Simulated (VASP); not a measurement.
Input of a VASP 6.6.1 run:

INCAR

```
SYSTEM = WC
PREC     = Accurate       ! precision mode
ENCUT    = 520            ! plane-wave cutoff, eV
EDIFF    = 1E-7           ! SCF threshold, eV
ISMEAR   = 0              ! smearing method
SIGMA    = 0.1            ! smearing width, eV
LREAL    = .FALSE.        ! projectors in reciprocal space
LASPH    = .TRUE.         ! aspherical terms in the spheres
NELM     = 100            ! most SCF steps
ALGO     = Normal         ! electronic algorithm
ISIF     = 2              ! what is computed and relaxed
LWAVE    = .FALSE.        ! write WAVECAR
LCHARG   = .FALSE.        ! write CHGCAR
LDIPOL   = .TRUE.       
IDIPOL   = 3            
DIPOL    = 0.5 0.5 0.500
GGA      = PS             ! functional
NBANDS   = 56             ! bands
```

KPOINTS

```
regular mesh
0
G
  12 12 1
  0 0 0
```

Contents of POSCAR:

```
WC
1.0
    2.8276119061      0.0000000000      0.0000000000
    0.0000000000      2.8984136656      0.0000000000
    0.0000000000      0.0000000000     26.7137993705
W C
5 5
Direct
    0.0000000000      0.5000000000      0.2807537743
    0.0000000000      0.0000000000      0.3747164425
    0.0000000000      0.5000000000      0.4686791106
    0.0000000000      0.0000000000      0.5626417788
    0.0000000000      0.5000000000      0.6566044469
    0.5000000000      0.5000000000      0.3433955531
    0.5000000000      0.0000000000      0.4373582212
    0.5000000000      0.5000000000      0.5313208894
    0.5000000000      0.0000000000      0.6252835575
    0.5000000000      0.5000000000      0.7192462257
```

Potentials or basis: VASP PAW PBE potentials, release 64 (W_sv, C).

Run with:

```sh
$ cat potpaw_PBE.64/W_sv/POTCAR potpaw_PBE.64/C/POTCAR > POTCAR
$ mpirun -np 1 vasp_std > vasp.out
```

(1) Estimate the band gap on the k mesh.

(2) What does it give for the largest force?

Answers

(1) zero (bands 45 and 46 overlap by 0.67 eV).

(2) 2.875 eV/Å.

Caveat: the PAW data sets were made with another functional, which shifts forces and pressure a little; spin-orbit coupling is left out, which moves the levels of the heavy elements.

Timing: the PBEsol single point behind this (10 atoms in its input) took 17 min of wall time on one MPI rank of Intel Xeon 6975P-C (Granite Rapids). The host was shared, so the time is rough.
